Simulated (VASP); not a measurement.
# GaO3 (Im-3m) in VASP: single point with PBE

Aim: the single point of GaO3 with PBE.

Program: VASP 6.6.1. These are calculated values, not measurements. Logs are shortened: lines on timing, memory, paths and dates and some standing lists are left out, and cuts for length are marked.

## 1. The cell of the first run

Symmetry: Im-3m, No. 229, cubic system. Conventional cell: a = 4.151 Å, b = 4.151 Å, c = 4.151 Å, α = 90.00°, β = 90.00°, γ = 90.00°. Within 2.7 Å of Ga (site symmetry m-3m) lie 6 O at 2.08 Å. Within 2.7 Å of O (site symmetry 4/mmm) lie 2 Ga at 2.08 Å and 4 O at 2.08 Å.

The cell was generated, and may not be a known phase.

## 2. Single point, PBE

File INCAR:

```
PREC     = Accurate       # precision mode
ENCUT    = 600            # plane-wave cutoff, eV
EDIFF    = 1E-6           # SCF threshold, eV
ISMEAR   = 0              # smearing method
SIGMA    = 0.2            # smearing width, eV
LREAL    = False          # projectors in reciprocal space
LASPH    = True           # aspherical terms in the spheres
NELM     = 120            # most SCF steps
ALGO     = Normal         # electronic algorithm
ISIF     = 2              # what is computed and relaxed
LWAVE    = False          # write WAVECAR
LCHARG   = False          # write CHGCAR
GGA      = PE             # functional
NBANDS   = 24             # bands
GGA_COMPAT= False
```

File KPOINTS:

```
regular mesh
0
Gamma
  6 6 6
```

File POSCAR:

```
GaO3
1.0
   -2.0756723064      2.0756723064      2.0756723064
    2.0756723064     -2.0756723064      2.0756723064
    2.0756723064      2.0756723064     -2.0756723064
Ga O
1 3
Direct
    0.0000000000      0.0000000000      0.0000000000
    0.0000000000      0.5000000000      0.5000000000
    0.5000000000      0.0000000000      0.5000000000
    0.5000000000      0.5000000000      0.0000000000
```

Potentials or basis: VASP PAW PBE potentials, release 64 (Ga_d, O).

The run is started by

```console
$ cat potpaw_PBE.64/Ga_d/POTCAR potpaw_PBE.64/O/POTCAR > POTCAR
$ mpirun -np 1 vasp_std > vasp.out
```

OUTCAR:

```text
PREC = Accurate
   ENCUT = 600
   EDIFF = 1E-6
   ISMEAR = 0
   LREAL = False
   LASPH = True
   NELM = 120
   ISIF = 2
   GGA = PE

 ion  position               nearest neighbor table
   1  0.000  0.000  0.000-   2 2.08   3 2.08   4 2.08   2 2.08   3 2.08   4 2.08
   2  0.000  0.500  0.500-   1 2.08   1 2.08
   3  0.500  0.000  0.500-   1 2.08   1 2.08
   4  0.500  0.500  0.000-   1 2.08   1 2.08

  LATTYP: Found a body centered cubic cell.
 ALAT       =     4.1513446128

  Lattice vectors:

 A1 = (  -2.0756723064,   2.0756723064,   2.0756723064)
 A2 = (   2.0756723064,  -2.0756723064,   2.0756723064)
 A3 = (   2.0756723064,   2.0756723064,  -2.0756723064)

Analysis of symmetry for initial positions (statically):
=====================================================================
 Subroutine PRICEL returns:
 Original cell was already a primitive cell.

 Routine SETGRP: Setting up the symmetry group for a
 body centered cubic supercell.

 Subroutine GETGRP returns: Found 48 space group operations
 (whereof 48 operations were pure point group operations)
 out of a pool of 48 trial point group operations.

The static configuration has the point symmetry O_h .

Analysis of symmetry for dynamics (positions and initial velocities):
=====================================================================
 Subroutine PRICEL returns:
 Original cell was already a primitive cell.

 Routine SETGRP: Setting up the symmetry group for a
 body centered cubic supercell.

 Subroutine GETGRP returns: Found 48 space group operations
 (whereof 48 operations were pure point group operations)
 out of a pool of 48 trial point group operations.

The dynamic configuration has the point symmetry O_h .

 Subroutine INISYM returns: Found 48 space group operations
 (whereof 48 operations are pure point group operations),
 and found     1 'primitive' translations

----------------------------------------------------------------------------------------

                                     Primitive cell

  volume of cell :      35.7714

  direct lattice vectors                    reciprocal lattice vectors
    -2.075672306  2.075672306  2.075672306     0.000000000  0.240885808  0.240885808
     2.075672306 -2.075672306  2.075672306     0.240885808  0.000000000  0.240885808
     2.075672306  2.075672306 -2.075672306     0.240885808  0.240885808  0.000000000

  length of vectors
     3.595169895  3.595169895  3.595169895     0.340663976  0.340663976  0.340663976

  position of ions in fractional coordinates (direct lattice)
     0.000000000  0.000000000  0.000000000
     0.000000000  0.500000000  0.500000000
     0.500000000  0.000000000  0.500000000
     0.500000000  0.500000000  0.000000000

  ion indices of the primitive-cell ions
   primitive index   ion index
                 1           1
                 2           2
                 3           3
                 4           4

----------------------------------------------------------------------------------------

 KPOINTS: regular mesh

Automatic generation of k-mesh.
 Grid dimensions read from file:
 generate k-points for:    6    6    6

 Generating k-lattice:

  Cartesian coordinates                     Fractional coordinates (reciprocal lattice)
     0.000000000  0.040147635  0.040147635     0.166666667  0.000000000  0.000000000
     0.040147635  0.000000000  0.040147635     0.000000000  0.166666667  0.000000000
     0.040147635  0.040147635  0.000000000     0.000000000  0.000000000  0.166666667

  Length of vectors
     0.056777329  0.056777329  0.056777329

  Shift w.r.t. Gamma in fractional coordinates (k-lattice)
     0.000000000  0.000000000  0.000000000

 Subroutine IBZKPT returns following result:
 ===========================================

 Found     16 irreducible k-points:

 Following reciprocal coordinates:
            Coordinates               Weight
  0.000000  0.000000  0.000000      1.000000
  0.166667  0.000000  0.000000     12.000000
  0.333333  0.000000  0.000000     12.000000
  0.500000  0.000000  0.000000      6.000000
  0.166667  0.166667  0.000000     24.000000
  0.333333  0.166667  0.000000     48.000000
[... 8 lines left out ...]
  0.500000  0.500000  0.333333     12.000000
  0.500000  0.500000  0.500000      1.000000
   k-points           NKPTS =     16   k-points in BZ     NKDIM =     16   number of bands    NBANDS=     24
   number of dos      NEDOS =    301   number of ions     NIONS =      4
   total plane-waves  NPLWV =  27000
   dimension x,y,z NGX =    30 NGY =   30 NGZ =   30
   dimension x,y,z NGXF=    60 NGYF=   60 NGZF=   60
   ions per type =               1   3
   NGX,Y,Z   is equivalent  to a cutoff of  13.87, 13.87, 13.87 a.u.
   NGXF,Y,Z  is equivalent  to a cutoff of  27.74, 27.74, 27.74 a.u.
 SYSTEM =  unknown system
   PREC   = accura    normal or accurate (medium, high low for compatibility)
   ISTART =      0    job   : 0-new  1-cont  2-samecut
   ICHARG =      2    charge: 1-file 2-atom 10-const
   ISPIN  =      1    spin polarized calculation?
   LNONCOLLINEAR =      F non collinear calculations
   LSORBIT =      F    spin-orbit coupling
   LASPH  =      T    aspherical Exc in radial PAW
   ENCUT  =  600.0 eV  44.10 Ry    6.64 a.u.   7.18  7.18  7.18*2*pi/ulx,y,z
   NELM   =    120;   NELMIN=  2; NELMDL= -5     # of ELM steps
   EDIFF  = 0.1E-05   stopping-criterion for ELM
   LREAL  =      F    real-space projection
[... 7 lines left out ...]
   TEBEG  =    0.0;   TEEND  =   0.0 temperature during run
   PSTRESS=    0.0 pullay stress
   NELECT =      31.0000    total number of electrons
   NUPDOWN=      -1.0000    fix difference up-down
   EMIN   =  10.00;   EMAX   =-10.00  energy-range for DOS
   EFERMI =   0.00;   METHOD = LEGACY
   ISMEAR =     0;   SIGMA  =   0.20  broadening in eV -4-tet -1-fermi 0-gaus
   EFERMI_NEDOS =   21; number of points for ismear=-14 and -15
   IALGO  =     38    algorithm
   IMIX   =      4    mixing-type and parameters
     AMIX     =   0.40;   BMIX     =  1.00
     AMIX_MAG =   1.60;   BMIX_MAG =  1.00
  volume/ion in A,a.u.               =       8.94        60.35
  Fermi-wavevector in a.u.,A,eV,Ry     =   1.560810  2.949503 33.145517  2.436127
  Thomas-Fermi vector in A             =   2.663967
   LORBIT       =      0    0 simple, 1 ext, 2 COOP (PROOUT), +10 PAW based schemes
   GGA     = PE    functional components
   LHFCALC =     F    Hartree Fock is set to
   AEXX    =    0.0000 exact exchange contribution
   IVDW    =     0    specifies the selected vdW correction
   LEPSILON=     F    determine dielectric tensor
   LRPA    =     F    only Hartree local field effects (RPA)
 non-spin polarized calculation
 Gauss-broadening in eV      SIGMA  =   0.20
  energy-cutoff  :      600.00
  volume of cell :       35.77
 maximum number of plane-waves:      1210
 NGX is ok and might be reduce to    30

 number of electron      30.9999992 magnetization

 Free energy of the ion-electron system (eV)
  ---------------------------------------------------
  ext. energy  EPLUGINS =         0.00000000
  ---------------------------------------------------
  free energy    TOTEN  =       -18.26921070 eV

  energy without entropy =      -18.26559534  energy(sigma->0) =      -18.26740302

 E-fermi :   5.4218     XC(G=0): -12.2819

 val. band max:        5.1480532424   @ k =  -0.3333   0.3333   0.3333
 cond. band min:       5.7613356383   @ k =   0.5000   0.5000   0.5000
 fundamental gap:      0.6132823959
 Fermi energy:         5.4218002099

 k-point     1 :       0.0000    0.0000    0.0000
  band No.  band energies     occupation
      1     -15.8716      2.00000
      2     -11.5366      2.00000
      3     -11.5366      2.00000
      4      -9.2361      2.00000
      5      -9.2361      2.00000
      6      -9.2361      2.00000
[... 16 lines left out ...]
     23      18.7710      0.00000
     24      18.7710      0.00000

 k-point     2 :       0.1667    0.0000    0.0000
  band No.  band energies     occupation
      1     -15.5967      2.00000
      2     -11.7888      2.00000
      3     -11.5008      2.00000
      4      -9.2481      2.00000
      5      -9.2395      2.00000
      6      -9.2215      2.00000
[... 16 lines left out ...]
     23      19.1663      0.00000
     24      19.9035      0.00000

 k-point     3 :       0.3333    0.0000    0.0000
  band No.  band energies     occupation
      1     -14.8436      2.00000
      2     -12.5114      2.00000
      3     -11.4074      2.00000
      4      -9.2721      2.00000
      5      -9.2443      2.00000
      6      -9.1918      2.00000
[... 16 lines left out ...]
     23      21.2274      0.00000
     24      22.8415      0.00000

 k-point     4 :       0.5000    0.0000    0.0000
  band No.  band energies     occupation
      1     -14.0828      2.00000
      2     -13.2649      2.00000
      3     -11.3447      2.00000
      4      -9.4217      2.00000
      5      -9.2842      2.00000
      6      -9.2551      2.00000
[... 16 lines left out ...]
     23      22.7570      0.00000
     24      26.5675      0.00000

 k-point     5 :       0.1667    0.1667    0.0000
  band No.  band energies     occupation
      1     -15.0807      2.00000
      2     -12.2231      2.00000
      3     -11.5008      2.00000
      4      -9.2622      2.00000
      5      -9.2461      2.00000
      6      -9.2008      2.00000
[... 16 lines left out ...]
     23      20.8323      0.00000
     24      21.2758      0.00000

 k-point     6 :       0.3333    0.1667    0.0000
  band No.  band energies     occupation
      1     -14.2193      2.00000
      2     -12.9789      2.00000
      3     -11.5472      2.00000
      4      -9.3580      2.00000
      5      -9.2535      2.00000
      6      -9.2413      2.00000
[... 16 lines left out ...]
     23      22.8771      0.00000
     24      24.3279      0.00000
[... 163 lines left out ...]
 k-point    13 :      -0.3333    0.5000    0.1667
  band No.  band energies     occupation
      1     -14.0412      2.00000
      2     -13.3906      2.00000
      3     -11.1626      2.00000
      4      -9.2361      2.00000
      5      -9.2148      2.00000
      6      -9.2087      2.00000
[... 16 lines left out ...]
     23      24.0553      0.00000
     24      24.1944      0.00000

 k-point    14 :      -0.3333    0.3333    0.3333
  band No.  band energies     occupation
      1     -14.2498      2.00000
      2     -13.3350      2.00000
      3     -10.8865      2.00000
      4      -9.2133      2.00000
      5      -9.2133      2.00000
      6      -9.1942      2.00000
[... 16 lines left out ...]
     23      23.9024      0.00000
     24      23.9024      0.00000

 k-point    15 :       0.5000    0.5000    0.3333
  band No.  band energies     occupation
      1     -13.8793      2.00000
      2     -13.6800      2.00000
      3     -10.8554      2.00000
      4      -9.2079      2.00000
      5      -9.1967      2.00000
      6      -9.1797      2.00000
[... 16 lines left out ...]
     23      23.1285      0.00000
     24      23.4977      0.00000

 k-point    16 :       0.5000    0.5000    0.5000
  band No.  band energies     occupation
      1     -13.8100      2.00000
      2     -13.8100      2.00000
      3     -10.6537      2.00000
      4      -9.1807      2.00000
      5      -9.1807      2.00000
      6      -9.1807      2.00000
[... 16 lines left out ...]
     23      22.6864      0.00000
     24      22.6864      0.00000

------------------------ aborting loop because EDIFF is reached ----------------------------------------

  FORCE on cell =-STRESS in cart. coord.  units (eV):
  Direction    XX          YY          ZZ          XY          YZ          ZX
  --------------------------------------------------------------------------------------
  -------------------------------------------------------------------------------------
  Total        0.0347457      0.0347457      0.0347457      0.0000000      0.0000000     -0.0000000
  in kB        1.5562359      1.5562359      1.5562359      0.0000000      0.0000000     -0.0000000
  external PRESSURE =       1.5562359 kB  Pullay stress =       0.0000000 kB

 VOLUME and BASIS-vectors are now :
 -----------------------------------------------------------------------------
  energy-cutoff  :      600.00
  volume of cell :       35.77
      direct lattice vectors                 reciprocal lattice vectors
    -2.075672306  2.075672306  2.075672306     0.000000000  0.240885808  0.240885808
     2.075672306 -2.075672306  2.075672306     0.240885808  0.000000000  0.240885808
     2.075672306  2.075672306 -2.075672306     0.240885808  0.240885808  0.000000000

 POSITION                                       TOTAL-FORCE (eV/Angst)
 -----------------------------------------------------------------------------------
      0.00000      0.00000      0.00000        -0.000000      0.000000     -0.000000
      2.07567      0.00000      0.00000        -0.000000      0.000000      0.000000
      0.00000      2.07567      0.00000         0.000000     -0.000000     -0.000000
      0.00000      0.00000      2.07567         0.000000     -0.000000     -0.000000
 -----------------------------------------------------------------------------------
    total drift:                                0.000000     -0.000000      0.000000

  FREE ENERGIE OF THE ION-ELECTRON SYSTEM (eV)
  ---------------------------------------------------
  free  energy   TOTEN  =       -18.2692107021 eV

  energy  without entropy=      -18.2655953422  energy(sigma->0) =      -18.26740302
```

It took 18 s on 1 thread of Intel Xeon 8481C, shared host; peak memory 0.17 GiB.

What came out:

| Property | Result |
| --- | --- |
| Free energy | -18.2692 eV |
| Pressure | 0.2 GPa |
| Band gap on the k mesh | zero (an odd number of electrons rules out a gap without spin polarisation) |

Levels at points of the mesh, in eV from the Fermi level:
```
           k point  band 11  band 12  band 13  band 14  band 15  band 16  band 17  band 18  band 19  band 20
(0.00, 0.00, 0.00)    -5.44    -4.53    -4.53    -4.53    -0.46     1.41     1.41     1.41    10.19    10.19
(0.50, 0.00, 0.00)    -5.04    -3.00    -2.60    -2.24    -2.16    -1.45     1.54     5.19     7.14     9.26
(0.50, 0.50, 0.50)    -7.89    -3.01    -3.01    -3.01     0.34     1.60     1.60     1.60    11.23    11.23
```

Caveat: an odd number of electrons without spin polarisation forces a metal; a magnetic or distorted state may lie lower.

The gap in the log of VASP goes by the Fermi energy; the results here count the filled bands.